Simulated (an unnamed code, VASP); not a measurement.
**P: VASP beside the unnamed code**

```
CELL_PARAMETERS angstrom
2.40746 0.00000 0.00000
0.00000 2.40746 0.00000
0.00000 0.00000 2.40746
ATOMIC_POSITIONS crystal
P 0.00000 0.00000 0.00000
```

Alike in both runs: task single point; functional LDA; k mesh 15 × 15 × 15; occupations fermi-dirac, width 0.1 eV; no spin polarisation.

|  | VASP | unnamed code |
| --- | --- | --- |
| version | VASP 6.6.1 | unnamed code |
| potentials or method | VASP PAW LDA potentials, release 64 (P), cutoff 520 eV | plane waves (420 eV) with PAW, scalar-relativistic |
| valence electrons in the cell | 5 | 5 |

```csv
,VASP,unnamed code,unnamed code less VASP
pressure (GPa),0.8,1.0,+0.18
```

LDA's correlation is that of Perdew and Zunger in VASP and of Perdew and Wang (1992) in the unnamed code.

How long it took:

|  | VASP | unnamed code |
| --- | --- | --- |
| wall time | not given | 0.48 s |
| run on | 1 core | 2 threads |
| processor | Intel Xeon Platinum 8488C (Sapphire Rapids) | Arm Neoverse V2 |
| launch command | `mpirun -np 1 vasp_std > vasp.out` | `dft run input.yaml --threads 2 --pin off --max-ram 5120MiB --backend cpu --events-out ev --progress --plain --runs-dir out` |

Each run was timed once on a host shared with other jobs, which can slow it. A time includes anything else that the run computed. The unnamed code was a development build. These times show the scale of the cost.
